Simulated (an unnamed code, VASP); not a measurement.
**HC4: VASP beside the unnamed code**

```
C H
1.0
     4.93140    0.00000    0.00000
    -2.46570    4.27072    0.00000
     0.00000    0.00000   18.00000
C H
8 2
Direct
  0.16667 0.33333 0.22222
  0.16667 0.83333 0.22222
  0.66667 0.33333 0.22222
  0.66667 0.83333 0.22222
  0.33333 0.16667 0.22222
  0.33333 0.66667 0.22222
  0.83333 0.16667 0.22222
  0.83333 0.66667 0.22222
  0.15682 0.15682 0.24722
  0.34318 0.34318 0.24722
```

Alike in both runs: task single point; functional PBE; dispersion D3(BJ); k mesh 6 × 6 × 1; occupations gaussian, width 0.1 eV; no spin polarisation.

|  | VASP | unnamed code |
| --- | --- | --- |
| version | VASP 6.6.1 | unnamed code |
| potentials or method | VASP PAW PBE potentials, release 64 (C, H) | scalar-relativistic, plane waves, PAW |
| plane-wave cutoff (eV) | 520 | 420 |
| valence electrons in the cell | 34 | 34 |

```tsv
	VASP	unnamed code	unnamed code less VASP
gap on the k mesh at the Fermi level (eV)	none	none	-
rms of the force components (eV/Å)	7.045	6.966	-0.0789
```

Atom by atom the forces differ by 0.084 eV/Å (rms over components). A gap of «none» marks a metal or a gap that the smearing closes. The unnamed code's warnings: structure snapped to symmetry.

How long it took:

|  | VASP | unnamed code |
| --- | --- | --- |
| wall time | not given | 11 s |
| run on | 1 core | 1 thread |
| processor | Intel Xeon 6975P-C (Granite Rapids) | Arm Neoverse V2 |
| launch command | `mpirun -np 1 vasp_std > vasp.out` | `dft run input.yaml --threads 1 --pin off --max-ram 3072MiB --backend cpu --events-out ev --progress --plain --runs-dir out` |

Each time is that of a single run on a shared host, so it is rough. A run may also have computed things that aren't shown. The unnamed code was a development build.
